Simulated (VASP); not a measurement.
Wanted: the native input for a VASP 6.6.1 run.

```yaml
Task: single point
Functional: PBE
Potentials_or_basis: VASP PAW PBE potentials, release 64 (Si, Ge_d, C)
Cutoff: 520 eV
k_mesh: 1 × 1 × 1, shifted
Occupations: fermi-dirac, width 0.05 eV
Spin: no spin polarisation
Dipole_correction: no
Further_INCAR_settings: LREAL = Auto; ALGO = Normal; EDIFF = 1e-06; NBANDS = 176; ISYM = 0
```

The structure of Si15GeC16 lies in POSCAR:

```
Si15GeC16
1.0
    8.7137060000      0.0000000000      0.0000000000
    0.0000000000      8.7137060000      0.0000000000
    0.0000000000      0.0000000000      8.7137060000
Si Ge C
30 2 32
Direct
    0.0007400000      0.9998990000      0.9994690000
    0.0007230000      0.9999180000      0.4994580000
    0.0007190000      0.4999080000      0.9994980000
    0.5007570000      0.9999050000      0.9994980000
    0.5007400000      0.9999300000      0.4994720000
    0.5007310000      0.4999080000      0.9994660000
    0.2506700000      0.2495890000      0.9994040000
    0.2507290000      0.2475780000      0.4992720000
    0.2507150000      0.7501420000      0.9995000000
    0.2507580000      0.7522600000      0.4993670000
    0.7506850000      0.2495990000      0.9994090000
    0.7507260000      0.2475840000      0.4992540000
    0.7507050000      0.7501520000      0.9994720000
    0.7507450000      0.7522600000      0.4993690000
    0.2506900000      0.9998280000      0.2491650000
    0.2507190000      0.9999020000      0.7497150000
    0.2507290000      0.4997100000      0.2471320000
    0.2507590000      0.4998140000      0.7518070000
    0.7506850000      0.9998470000      0.2491610000
    0.7507190000      0.9999190000      0.7497020000
    0.7507290000      0.4997110000      0.2471340000
    0.7507480000      0.4998180000      0.7518150000
    0.0009470000      0.2486140000      0.2481800000
    0.0002350000      0.2485780000      0.7506820000
    0.0002590000      0.7511320000      0.2481290000
    0.0011180000      0.7512390000      0.7507880000
    0.5009740000      0.2486200000      0.2481800000
    0.5002590000      0.2485680000      0.7506790000
    0.5002540000      0.7511300000      0.2481490000
    0.5011420000      0.7512470000      0.7507820000
    0.0009400000      0.5001220000      0.4996470000
    0.5009670000      0.5001020000      0.4996580000
    0.1260780000      0.1244380000      0.1240170000
    0.1253600000      0.1245630000      0.6248740000
    0.1253530000      0.6253010000      0.1241310000
    0.1307050000      0.6297970000      0.6293560000
    0.6260870000      0.1244530000      0.1240230000
    0.6253640000      0.1245720000      0.6248700000
    0.6253610000      0.6253090000      0.1241190000
    0.6307090000      0.6298190000      0.6293580000
    0.3765080000      0.3748810000      0.1240300000
    0.3713760000      0.3706280000      0.6287720000
    0.3758010000      0.8757320000      0.1240370000
    0.3765600000      0.8757100000      0.6248580000
    0.8764990000      0.3748720000      0.1240540000
    0.8713500000      0.3706270000      0.6287760000
    0.8757970000      0.8757550000      0.1240070000
    0.8765580000      0.8756930000      0.6248600000
    0.3765140000      0.1244830000      0.3744480000
    0.3758060000      0.1244450000      0.8753330000
    0.3713550000      0.6292310000      0.3701720000
    0.3765590000      0.6253160000      0.8752410000
    0.8764880000      0.1244770000      0.3744410000
    0.8758000000      0.1244500000      0.8753070000
    0.8713640000      0.6292420000      0.3701680000
    0.8765530000      0.6253000000      0.8752580000
    0.1300830000      0.3706100000      0.3701650000
    0.1252960000      0.3748950000      0.8751930000
    0.1253050000      0.8756260000      0.3744580000
    0.1260980000      0.8758020000      0.8753800000
    0.6300860000      0.3706130000      0.3701650000
    0.6253030000      0.3748970000      0.8751850000
    0.6253010000      0.8756380000      0.3744630000
    0.6260970000      0.8758110000      0.8753700000
```

One way to write it, as run:

INCAR

```
SYSTEM = Si15GeC16
ALGO = Normal ; EDIFF = 1E-6
ENCUT = 520 ; GGA = PE
GGA_COMPAT = .False. ; ISIF = 2
ISMEAR = -1 ; ISYM = 0
LASPH = .True. ; LCHARG = .True.
LELF = .True. ; LREAL = Auto
LVHAR = .True. ; LWAVE = .False.
NBANDS = 176 ; NELM = 120
PREC = Accurate ; SIGMA = 0.05
```

KPOINTS

```
Automatic mesh
0
Gamma
  1 1 1
  0.25 0.25 0.25
```

Potentials or basis: VASP PAW PBE potentials, release 64 (Si, Ge_d, C).

Run with:

```sh
$ cat potpaw_PBE.64/Si/POTCAR potpaw_PBE.64/Ge_d/POTCAR potpaw_PBE.64/C/POTCAR > POTCAR
$ mpirun -np 1 vasp_std > vasp.out
```

It gave:

| Item | Value |
| --- | --- |
| Pressure | 5.5 GPa |
| Largest force | 0.110 eV/Å |
| Band gap on the k mesh | 2.46 eV |

Run time: 22 min on 1 thread of Oxide Virtual Turin-like Processor, on a shared host, peak memory 0.81 GiB.
